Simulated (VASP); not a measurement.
# ZrAsRu (P-62m) in VASP: electric field gradients with LDA

Aim: the electric field gradients of ZrAsRu with LDA.

Everything below comes from runs of VASP 6.6.1. Logs are shortened: lines on timing, memory, paths and dates and some standing lists are left out, and cuts for length are marked.

### Step 1. The cell of the first run

Symmetry: P-62m, No. 189, hexagonal system. Conventional cell: a = 6.516 Å, b = 6.516 Å, c = 3.860 Å, α = 90.00°, β = 90.00°, γ = 120.00°. Zr (site symmetry m2m) has 5 As at 2.72 to 2.75 Å and 6 Ru at 2.93 to 3.05 Å and 4 Zr at 3.39 Å within 3.6 Å. As (site symmetry -62m) has 6 Ru at 2.50 Å and 3 Zr at 2.72 Å within 3.3 Å. As (site symmetry -6) has 3 Ru at 2.52 Å and 6 Zr at 2.75 Å within 3.3 Å. Ru (site symmetry m2m) has 4 As at 2.50 to 2.52 Å and 2 Ru at 2.75 Å and 6 Zr at 2.93 to 3.05 Å within 3.3 Å.

### Step 2. Electric field gradients, LDA

Contents of INCAR:

```
PREC = Accurate
ENCUT = 400
EDIFF = 1E-8
ISMEAR = -1
SIGMA = 0.15
LREAL = F
LASPH = T
NELM = 120
ALGO = Normal
ISIF = 2
LWAVE = F
LCHARG = F
GGA = CA
LEFG = T
NBANDS = 56
GGA_COMPAT = F
```

Contents of KPOINTS:

```
Automatic mesh
0
Gamma
  6 6 10
```

Contents of POSCAR:

```
ZrAsRu
1.0
    6.5158958004      0.0000000000      0.0000000000
   -3.2579479002      5.6429312916      0.0000000000
    0.0000000000      0.0000000000      3.8602399929
Zr As Ru
3 3 3
Direct
    0.4171475009      0.4171475009      0.5000000000
    0.5828524991      0.0000000000      0.5000000000
    0.0000000000      0.5828524991      0.5000000000
    0.0000000000      0.0000000000      0.5000000000
    0.6666666667      0.3333333333      0.0000000000
    0.3333333333      0.6666666667      0.0000000000
    0.0000000000      0.2437041868      0.0000000000
    0.2437041868      0.0000000000      0.0000000000
    0.7562958132      0.7562958132      0.0000000000
```

Potentials or basis: VASP PAW LDA potentials, release 64 (Zr_sv, As, Ru_pv).

Run with:

```console
cat potpaw_LDA.64/Zr_sv/POTCAR potpaw_LDA.64/As/POTCAR potpaw_LDA.64/Ru_pv/POTCAR > POTCAR
mpirun -np 1 vasp_std > vasp.out
```

OUTCAR:

```text
PREC = Accurate
   ENCUT = 400
   EDIFF = 1E-8
   ISMEAR = -1
   LREAL = F
   LASPH = T
   NELM = 120
   ISIF = 2
   GGA = CA

 ion  position               nearest neighbor table
   1  0.417  0.417  0.500-   4 2.72   5 2.75   5 2.75   6 2.75   6 2.75   9 2.93   9 2.93   7 3.05
                             7 3.05   8 3.05   8 3.05   3 3.39   3 3.39   2 3.39   2 3.39
   2  0.583  0.000  0.500-   4 2.72   5 2.75   5 2.75   6 2.75   6 2.75   8 2.93   8 2.93   9 3.05
                             7 3.05   7 3.05   9 3.05   1 3.39   3 3.39   1 3.39   3 3.39
   3  0.000  0.583  0.500-   4 2.72   6 2.75   6 2.75   5 2.75   5 2.75   7 2.93   7 2.93   9 3.05
                             9 3.05   8 3.05   8 3.05   1 3.39   1 3.39   2 3.39   2 3.39
   4  0.000  0.000  0.500-   8 2.50   8 2.50   9 2.50   7 2.50   7 2.50   9 2.50   2 2.72   1 2.72
                             3 2.72
   5  0.667  0.333  0.000-   7 2.52   8 2.52   9 2.52   2 2.75   2 2.75   3 2.75   3 2.75   1 2.75
                             1 2.75
   6  0.333  0.667  0.000-   8 2.52   7 2.52   9 2.52   3 2.75   3 2.75   2 2.75   2 2.75   1 2.75
                             1 2.75
   7  0.000  0.244  0.000-   4 2.50   4 2.50   5 2.52   6 2.52   8 2.75   9 2.75   3 2.93   3 2.93
                             1 3.05   1 3.05   2 3.05   2 3.05
   8  0.244  0.000  0.000-   4 2.50   4 2.50   6 2.52   5 2.52   9 2.75   7 2.75   2 2.93   2 2.93
                             1 3.05   3 3.05   3 3.05   1 3.05
   9  0.756  0.756  0.000-   4 2.50   4 2.50   6 2.52   5 2.52   8 2.75   7 2.75   1 2.93   1 2.93
                             3 3.05   3 3.05   2 3.05   2 3.05

  LATTYP: Found a hexagonal cell.
 ALAT       =     6.5158958004
 C/A-ratio  =     0.5924342732

  Lattice vectors:

 A1 = (   6.5158958004,   0.0000000000,   0.0000000000)
 A2 = (  -3.2579479002,   5.6429312916,   0.0000000000)
 A3 = (   0.0000000000,   0.0000000000,   3.8602399929)

Analysis of symmetry for initial positions (statically):
=====================================================================
 Subroutine PRICEL returns:
 Original cell was already a primitive cell.

 Routine SETGRP: Setting up the symmetry group for a
 hexagonal supercell.

 Subroutine GETGRP returns: Found 12 space group operations
 (whereof 12 operations were pure point group operations)
 out of a pool of 24 trial point group operations.

The static configuration has the point symmetry D_3h.

Analysis of symmetry for dynamics (positions and initial velocities):
=====================================================================
 Subroutine PRICEL returns:
 Original cell was already a primitive cell.

 Routine SETGRP: Setting up the symmetry group for a
 hexagonal supercell.

 Subroutine GETGRP returns: Found 12 space group operations
 (whereof 12 operations were pure point group operations)
 out of a pool of 24 trial point group operations.

The dynamic configuration has the point symmetry D_3h.

 Subroutine INISYM returns: Found 12 space group operations
 (whereof 12 operations are pure point group operations),
 and found     1 'primitive' translations

----------------------------------------------------------------------------------------

                                     Primitive cell

  volume of cell :     141.9362

  direct lattice vectors                    reciprocal lattice vectors
     6.515895800  0.000000000  0.000000000     0.153470840  0.088606431  0.000000000
    -3.257947900  5.642931292  0.000000000     0.000000000  0.177212861  0.000000000
     0.000000000  0.000000000  3.860239993     0.000000000  0.000000000  0.259051251

  length of vectors
     6.515895800  6.515895800  3.860239993     0.177212861  0.177212861  0.259051251

  position of ions in fractional coordinates (direct lattice)
     0.417147501  0.417147501  0.500000000
     0.582852499  0.000000000  0.500000000
     0.000000000  0.582852499  0.500000000
     0.000000000  0.000000000  0.500000000
     0.666666667  0.333333333  0.000000000
     0.333333333  0.666666667  0.000000000
     0.000000000  0.243704187  0.000000000
     0.243704187  0.000000000  0.000000000
     0.756295813  0.756295813  0.000000000

  ion indices of the primitive-cell ions
   primitive index   ion index
                 1           1
                 2           2
                 3           3
                 4           4
                 5           5
                 6           6
                 7           7
                 8           8
                 9           9

----------------------------------------------------------------------------------------

 KPOINTS: Automatic mesh

[... 51 lines left out ...]
   total plane-waves  NPLWV =  64512
   dimension x,y,z NGX =    48 NGY =   48 NGZ =   28
   dimension x,y,z NGXF=    96 NGYF=   96 NGZF=   56
   ions per type =               3   3   3
   NGX,Y,Z   is equivalent  to a cutoff of  12.25, 12.25, 12.06 a.u.
   NGXF,Y,Z  is equivalent  to a cutoff of  24.49, 24.49, 24.12 a.u.
 SYSTEM =  unknown system
   PREC   = accura    normal or accurate (medium, high low for compatibility)
   ISTART =      0    job   : 0-new  1-cont  2-samecut
   ICHARG =      2    charge: 1-file 2-atom 10-const
   ISPIN  =      1    spin polarized calculation?
   LNONCOLLINEAR =      F non collinear calculations
   LSORBIT =      F    spin-orbit coupling
   LASPH  =      T    aspherical Exc in radial PAW
   ENCUT  =  400.0 eV  29.40 Ry    5.42 a.u.  10.63 10.63  6.30*2*pi/ulx,y,z
   NELM   =    120;   NELMIN=  2; NELMDL= -5     # of ELM steps
   EDIFF  = 0.1E-07   stopping-criterion for ELM
   LREAL  =      F    real-space projection
   EDIFFG = 0.1E-06   stopping-criterion for IOM
   NSW    =      0    number of steps for IOM
   IBRION =     -1    ionic relax: 0-MD 1-quasi-New 2-CG
   NFREE  =      0    steps in history (QN), initial steepest desc. (CG)
   ISIF   =      2    stress and relaxation
   ISYM   =      2    0-nonsym 1-usesym 2-fastsym
   POTIM  = 0.5000    time-step for ionic-motion
   TEBEG  =    0.0;   TEEND  =   0.0 temperature during run
   PSTRESS=    0.0 pullay stress
   NELECT =      93.0000    total number of electrons
   NUPDOWN=      -1.0000    fix difference up-down
   EMIN   =  10.00;   EMAX   =-10.00  energy-range for DOS
   EFERMI =   0.00;   METHOD = LEGACY
   ISMEAR =    -1;   SIGMA  =   0.15  broadening in eV -4-tet -1-fermi 0-gaus
   EFERMI_NEDOS =   21; number of points for ismear=-14 and -15
   IALGO  =     38    algorithm
   IMIX   =      4    mixing-type and parameters
     AMIX     =   0.40;   BMIX     =  1.00
     AMIX_MAG =   1.60;   BMIX_MAG =  1.00
  volume/ion in A,a.u.               =      15.77       106.43
  Fermi-wavevector in a.u.,A,eV,Ry     =   1.421908  2.687016 27.508553  2.021822
  Thomas-Fermi vector in A             =   2.542668
   LORBIT       =      0    0 simple, 1 ext, 2 COOP (PROOUT), +10 PAW based schemes
   GGA     = CA    functional components
   LHFCALC =     F    Hartree Fock is set to
   AEXX    =    0.0000 exact exchange contribution
   IVDW    =     0    specifies the selected vdW correction
   LEPSILON=     F    determine dielectric tensor
   LRPA    =     F    only Hartree local field effects (RPA)
 non-spin polarized calculation
  energy-cutoff  :      400.00
  volume of cell :      141.94
 maximum number of plane-waves:      2641
 NGX is ok and might be reduce to    48

 number of electron      92.9999999 magnetization

 Free energy of the ion-electron system (eV)
  ---------------------------------------------------
  ext. energy  EPLUGINS =         0.00000000
  ---------------------------------------------------
  free energy    TOTEN  =       -84.66660521 eV

  energy without entropy =      -84.30696275  energy(sigma->0) =      -84.48678398

 E-fermi :  11.3144     XC(G=0): -12.7576

 val. band max:       11.3139502141   @ k =   0.1667   0.1667   0.3000
 cond. band min:      11.3158492278   @ k =   0.3333   0.0000   0.2000
 fundamental gap:      0.0018990136
 Fermi energy:        11.3144222393

 k-point     1 :       0.0000    0.0000    0.0000
  band No.  band energies     occupation
      1     -37.4950      2.00000
      2     -37.4559      2.00000
      3     -37.4559      2.00000
      4     -31.4510      2.00000
      5     -31.2257      2.00000
      6     -31.2257      2.00000
[... 1405 lines left out ...]
     55      13.9872      0.00000
     56      14.3183      0.00000

 [... further k-points ...]

------------------------ aborting loop because EDIFF is reached ----------------------------------------

  FORCE on cell =-STRESS in cart. coord.  units (eV):
  Direction    XX          YY          ZZ          XY          YZ          ZX
  --------------------------------------------------------------------------------------
  -------------------------------------------------------------------------------------
  Total        0.4350266      0.4350266      0.4110387      0.0000000     -0.0000000      0.0000000
  in kB        4.9105842      4.9105842      4.6398086      0.0000000     -0.0000000      0.0000000
  external PRESSURE =       4.8203257 kB  Pullay stress =       0.0000000 kB

 VOLUME and BASIS-vectors are now :
 -----------------------------------------------------------------------------
  energy-cutoff  :      400.00
  volume of cell :      141.94
      direct lattice vectors                 reciprocal lattice vectors
     6.515895800  0.000000000  0.000000000     0.153470840  0.088606431  0.000000000
    -3.257947900  5.642931292  0.000000000     0.000000000  0.177212861  0.000000000
     0.000000000  0.000000000  3.860239993     0.000000000  0.000000000  0.259051251

 POSITION                                       TOTAL-FORCE (eV/Angst)
 -----------------------------------------------------------------------------------
      1.35904      2.35393      1.93012         0.002688      0.004655      0.000000
      3.79781      0.00000      1.93012        -0.005375     -0.000000      0.000000
     -1.89890      3.28900      1.93012         0.002688     -0.004655     -0.000000
      0.00000      0.00000      1.93012         0.000000     -0.000000      0.000000
      3.25795      1.88098      0.00000         0.000000     -0.000000      0.000000
     -0.00000      3.76195      0.00000         0.000000     -0.000000      0.000000
     -0.79398      1.37521      0.00000        -0.004080      0.007067      0.000000
      1.58795      0.00000      0.00000         0.008160     -0.000000     -0.000000
      2.46397      4.26773      0.00000        -0.004080     -0.007067     -0.000000
 -----------------------------------------------------------------------------------
    total drift:                                0.000001      0.000002      0.000000

  FREE ENERGIE OF THE ION-ELECTRON SYSTEM (eV)
  ---------------------------------------------------
  free  energy   TOTEN  =       -84.6666052095 eV

  energy  without entropy=      -84.3069627458  energy(sigma->0) =      -84.48678398

 Electric field gradients (V/A^2)
---------------------------------------------------------------------
 ion       V_xx      V_yy      V_zz      V_xy      V_xz      V_yz
---------------------------------------------------------------------
   1      14.608   -27.596    12.988   -36.550    -0.000    -0.000
   2     -48.699    35.711    12.988     0.000    -0.000     0.000
   3      14.608   -27.596    12.988    36.551    -0.000    -0.000
   4      16.732    16.732   -33.464    -0.000    -0.000     0.000
   5      16.679    16.678   -33.357    -0.000    -0.000    -0.000
   6      16.678    16.679   -33.357    -0.001    -0.000    -0.000
   7       2.946     8.978   -11.923    -5.223     0.000    -0.000
   8      11.993    -0.070   -11.923     0.001     0.000    -0.000
   9       2.946     8.978   -11.924     5.224     0.000     0.000
---------------------------------------------------------------------

 Electric field gradients after diagonalization (V/A^2)
 (convention: |V_zz| > |V_xx| > |V_yy|)
----------------------------------------------------------------------
 ion       V_xx      V_yy      V_zz     asymmetry (V_yy - V_xx)/ V_zz
----------------------------------------------------------------------
   1      35.710    12.988   -48.699       0.467
   2      35.711    12.988   -48.699       0.467
   3      35.711    12.988   -48.699       0.467
   4      16.732    16.731   -33.464       0.000
   5      16.679    16.678   -33.357       0.000
   6      16.679    16.678   -33.357       0.000
   7     -11.923    -0.070    11.993       0.988
   8     -11.923    -0.070    11.993       0.988
   9     -11.924    -0.070    11.994       0.988
----------------------------------------------------------------------

           NMR quadrupolar parameters

 Cq : quadrupolar parameter    Cq=e*Q*V_zz/h
 eta: asymmetry parameters     (V_yy - V_xx)/ V_zz
 Q  : nuclear electric quadrupole moment in mb (millibarn)
----------------------------------------------------------------------
 ion       Cq(MHz)       eta       Q (mb)
----------------------------------------------------------------------
   1      -0.118       0.467       1.000
   2      -0.118       0.467       1.000
   3      -0.118       0.467       1.000
   4      -0.081       0.000       1.000
   5      -0.081       0.000       1.000
   6      -0.081       0.000       1.000
   7       0.029       0.988       1.000
   8       0.029       0.988       1.000
   9       0.029       0.988       1.000
----------------------------------------------------------------------
```

Wall time 5.4 min (1 thread of Oxide Virtual Turin-like, shared host); peak memory 0.29 GiB.

What came out:

* Free energy: -84.6666 eV
* Pressure: 0.5 GPa
* Largest force: 0.008 eV/Å
* Band gap on the k mesh: zero (an odd number of electrons rules out a gap without spin polarisation)
* Largest electric field gradient by atom: Zr -48.7; As -33.5, -33.4 (each value once); Ru +12.0 V/Å²

Forces in eV/Å, atoms in the order of the input:
```
Zr   0.003  0.005  0.000
Zr  -0.005  0.000  0.000
Zr   0.003 -0.005  0.000
As   0.000  0.000  0.000
As   0.000  0.000  0.000
As   0.000  0.000  0.000
Ru  -0.004  0.007  0.000
Ru   0.008  0.000  0.000
Ru  -0.004 -0.007  0.000
```

Electric field gradients, principal values (V/Å²):
| atom | least | middle | greatest (by size) |
| --- | --- | --- | --- |
| 1 Zr | 12.988 | 35.710 | -48.699 |
| 2 Zr | 12.988 | 35.711 | -48.699 |
| 3 Zr | 12.988 | 35.711 | -48.699 |
| 4 As | 16.731 | 16.732 | -33.464 |
| 5 As | 16.678 | 16.679 | -33.357 |
| 6 As | 16.678 | 16.679 | -33.357 |
| 7 Ru | -0.070 | -11.923 | 11.993 |
| 8 Ru | -0.070 | -11.923 | 11.993 |
| 9 Ru | -0.070 | -11.924 | 11.994 |

Caveat: without QUAD_EFG the Cq values of the log hold for a quadrupole moment of 1 mb, not for the nuclei.
